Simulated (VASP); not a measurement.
Input of a VASP 6.6.1 run:

Contents of INCAR:

```
SYSTEM = CsRu4
  ALGO = Fast
  EDIFF = 1E-6
  ENCUT = 520
  GGA = PE
  ISIF = 2
  ISMEAR = 0
  LASPH = .TRUE.
  LCHARG = .FALSE.
  LREAL = .FALSE.
  LWAVE = .FALSE.
  NBANDS = 40
  NELM = 80
  PREC = Accurate
  SIGMA = 0.1
```

Contents of KPOINTS:

```
k-points
0
G
  8 8 4
  0 0 0
```

The input POSCAR:

```
CsRu4
1.0
    3.5532543225     -2.0665155099      0.0042396271
    3.5532543225      2.0665155099      0.0042396271
   -0.0124111976      0.0000000000      8.8236922893
Cs Ru
1 4
Direct
    0.0000000000      0.0000000000      0.0000000000
    0.3331893708      0.3331893708      0.6509832993
    0.6668106292      0.6668106292      0.3490167007
    0.6675889276      0.6675889276      0.6173515738
    0.3324110724      0.3324110724      0.3826484262
```

Potentials or basis: VASP PAW PBE potentials, release 64 (Cs_sv, Ru_pv).

Command:

```console
$ cat potpaw_PBE.64/Cs_sv/POTCAR potpaw_PBE.64/Ru_pv/POTCAR > POTCAR
$ mpirun -np 1 vasp_std > vasp.out
```

Q: Predict the largest force.

A: 0.045 eV/Å.

Q: What does it give for the band gap on the k mesh?

A: Zero (an odd number of electrons rules out a gap without spin polarisation).

Forces on the atoms (eV/Å):
```
Cs   0.000  0.000  0.000
Ru   0.000  0.000  0.045
Ru   0.000  0.000 -0.045
Ru   0.001  0.000  0.030
Ru  -0.001  0.000 -0.030
```

Caveat: spin-orbit coupling is left out, which moves the levels of the heavy elements.

The PBE single point behind this (5 atoms in its input) needed 4 min on one MPI rank of Intel Xeon 6975P-C (Granite Rapids). The host was shared, so the time is rough.
